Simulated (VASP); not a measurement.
## Cl: relaxation of cell and atoms with PBE

The system is Cl.

```
CELL_PARAMETERS angstrom
0.00000 1.85089 1.85089
1.85089 0.00000 1.85089
1.85089 1.85089 0.00000
ATOMIC_POSITIONS crystal
Cl 0.00000 0.00000 0.00000
```

- Program: VASP 6.6.1
- Task: relaxation of cell and atoms
- Functional: PBE
- Potentials or basis: VASP PAW PBE potentials, release 64 (Cl)
- Cutoff: 500 eV
- k mesh: 18 × 18 × 18
- Occupations: fermi-dirac, width 0.1 eV
- Spin: no spin polarisation
- Target pressure: 57 GPa
- Dipole correction: no
- Further INCAR settings: ALGO = Normal; EDIFF = 1e-07; IBRION = 2; EDIFFG = -0.005; NSW = 60; ISIF = 3

```yaml
Relaxed_volume: 12.66 Å³/atom
Relaxed_cell: a = 2.616 Å, b = 2.616 Å, c = 2.616 Å, α = 60.00°, β = 60.00°, γ = 60.00°
Space_group_after_relaxing_to_0.1_Å: Fm-3m (No. 225)
Energy_change_on_relaxing_the_run_minimises_the_enthalpy: +8.3 meV/atom
Ionic_steps: 3
Pressure_after_relaxing: 57.0 GPa
Band_gap_on_the_k_mesh: zero (an odd number of electrons rules out a gap without spin polarisation)
```

The path:
| step | energy change (eV) | largest force (eV/Å) | pressure (GPa) | volume (Å³) |
| --- | --- | --- | --- | --- |
| 1 | 0.0000 | 0.0000 | 56.56 | 12.68 |
| 2 | 0.0226 | 0.0000 | 57.77 | 12.62 |
| 3 | 0.0083 | 0.0000 | 57.00 | 12.66 |

Final structure:
```
Cl
1.0
     0.00000    1.84975    1.84975
     1.84975    0.00000    1.84975
     1.84975    1.84975    0.00000
Cl
1
Direct
  0.00000 0.00000 0.00000
```

Levels at points of the mesh, in eV from the Fermi level:
```
           k point  band 2  band 3  band 4  band 5  band 6  band 7
(0.00, 0.00, 0.00)    2.01    2.01    2.01   13.58   13.58   13.58
(0.50, 0.00, 0.00)   -9.40    0.64    0.64   10.28   12.70   12.70
(0.50, 0.50, 0.00)   -8.32   -2.25   -2.25    5.77    6.47   24.79
```

It used 25 s of CPU time on 1 thread of Intel(R) Xeon(R) Processor (Emerald Rapids) (shared host).

Caveat: the cell is relaxed towards a set pressure, so the run minimises the enthalpy, not the energy; an odd number of electrons without spin polarisation forces a metal; a magnetic or distorted state may lie lower.
